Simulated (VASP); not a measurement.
A run of VASP 6.6.1 is set up as follows.

The input INCAR:

```
SYSTEM = Ta
PREC = Accurate ; ENCUT = 500
EDIFF = 1E-8 ; ISMEAR = -1
SIGMA = 0.15 ; LREAL = .False.
LASPH = .True. ; NELM = 120
ALGO = Normal ; ISIF = 3
LWAVE = .False. ; LCHARG = .True.
GGA = CA ; NBANDS = 12
IBRION = 6 ; NFREE = 2
POTIM = 0.015 ; NSW = 1
GGA_COMPAT = .False.
```

Contents of KPOINTS:

```
regular mesh
0
Gamma
  18 18 18
  0 0 0
```

Contents of POSCAR:

```
Ta
1.0
   -1.6275457441      1.6275457441      1.6275457441
    1.6275457441     -1.6275457441      1.6275457441
    1.6275457441      1.6275457441     -1.6275457441
Ta
1
Direct
    0.0000000000      0.0000000000      0.0000000000
```

Potentials or basis: VASP PAW LDA potentials, release 64 (Ta_pv).

Run with:

```sh
$ cat potpaw_LDA.64/Ta_pv/POTCAR > POTCAR
$ mpirun -np 1 vasp_std > vasp.out
```

Problem. Estimate the elastic constants C11, C12, C44.

Solution. 304, 177, 68 GPa.

Problem. Predict the Voigt bulk modulus.

Solution. 219 GPa.

Clamped-ion elastic tensor (GPa):
```
304 177 177   0   0   0
177 304 177   0   0   0
177 177 304   0   0   0
  0   0   0  68   0   0
  0   0   0   0  68   0
  0   0   0   0   0  68
```

Time and hardware: the LDA elastic-constant run behind this took 9.6 min of wall time on one MPI rank of Intel Xeon 8481C. The host was shared with other jobs, which can slow a run.
